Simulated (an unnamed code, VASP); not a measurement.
## Two plane-wave programs on ScTiN2

File INCAR:

```
PREC = Accurate
ENCUT = 600
EDIFF = 1E-7
ISMEAR = -1
SIGMA = 0.15
LREAL = F
LASPH = T
NELM = 120
ALGO = Normal
ISIF = 3
LWAVE = F
LCHARG = F
GGA = PE
IBRION = 2
NSW = 80
EDIFFG = -0.001
GGA_COMPAT = F
NELMIN = 4
```

The input KPOINTS:

```
Automatic mesh
0
Gamma
  16 16 10
```

Contents of POSCAR:

```
ScTiN2
1.0
    3.0952150392      0.0000000000      0.0000000000
    0.0000000000      3.0952150392      0.0000000000
    0.0000000000      0.0000000000      4.3564074504
Sc Ti N
1 1 2
Direct
    0.5000000000      0.5000000000      0.5000000000
    0.0000000000      0.0000000000      0.0000000000
    0.0000000000      0.0000000000      0.5000000000
    0.5000000000      0.5000000000      0.0000000000
```

Input for the unnamed code:

```yaml
crystal:
  lattice:
    - [3.0952150391, 0.0, 0.0]
    - [0.0, 3.0952150391, 0.0]
    - [0.0, 0.0, 4.3564074513]
  atoms:
    - { symbol: Sc, position: [0.5, 0.5, 0.5] }
    - { symbol: Ti, position: [0.0, 0.0, 0.0] }
    - { symbol: "N", position: [0.0, 0.0, 0.5] }
    - { symbol: "N", position: [0.5, 0.5, 0.0] }
basis:
  ecutwfc: 420
kpoints:
  mp_grid: { grid: [16, 16, 10] }
hamiltonian:
  xc: pbe
scf:
  occupations: { method: fermi_dirac, width: 0.15 }
output:
  forces: true
  stress: true
  eigenvalues: true
relax:
  adjacent_minimum: "off"
  f_tol: 0.001
  max_steps: 60
  cell: { stress_tol: 0.01 }
```

Alike in both runs: task relaxation of cell and atoms; functional PBE; k mesh 16 × 16 × 10; occupations fermi-dirac, width 0.15 eV; no spin polarisation.

```csv
,VASP,unnamed code
version,VASP 6.6.1,unnamed code
potentials or method,"VASP PAW PBE potentials, release 64 (Sc_sv, Ti_sv, N)","scalar-relativistic, plane waves, PAW"
plane-wave cutoff (eV),600,420
valence electrons in the cell,33,33
```

The unnamed code gave:

```
gap on the k mesh at the Fermi level, each at its own relaxed structure (eV)  : none
relaxed volume (Å³/atom)                                                      : 10.44
relaxed length of the cell vector where the two differ most in proportion (Å) : 4.360
```

**Question.** Estimate VASP's values.

**Answer.** gap on the k mesh at the Fermi level, each at its own relaxed structure (eV): none; relaxed volume (Å³/atom): 10.48; relaxed length of the cell vector where the two differ most in proportion (Å): 4.365.

A gap of «none» marks a metal or a gap that the smearing closes.

How long it took:

|  | unnamed code | VASP |
| --- | --- | --- |
| wall time | 67 s | not given |
| run on | 1 thread | 1 core |
| processor | Arm Neoverse V2 | virtual AMD Turin |
| launch command | `dft run input.yaml --threads 1 --pin off --max-ram 2560MiB --backend cpu --events-out ev --progress --plain --runs-dir out` | `mpirun -np 1 vasp_std > vasp.out` |

Each run was timed once on a shared host, so it is rough. The unnamed code's time covers its whole relaxation, of 5 steps. The unnamed code was a development build. These times show the scale of the cost.
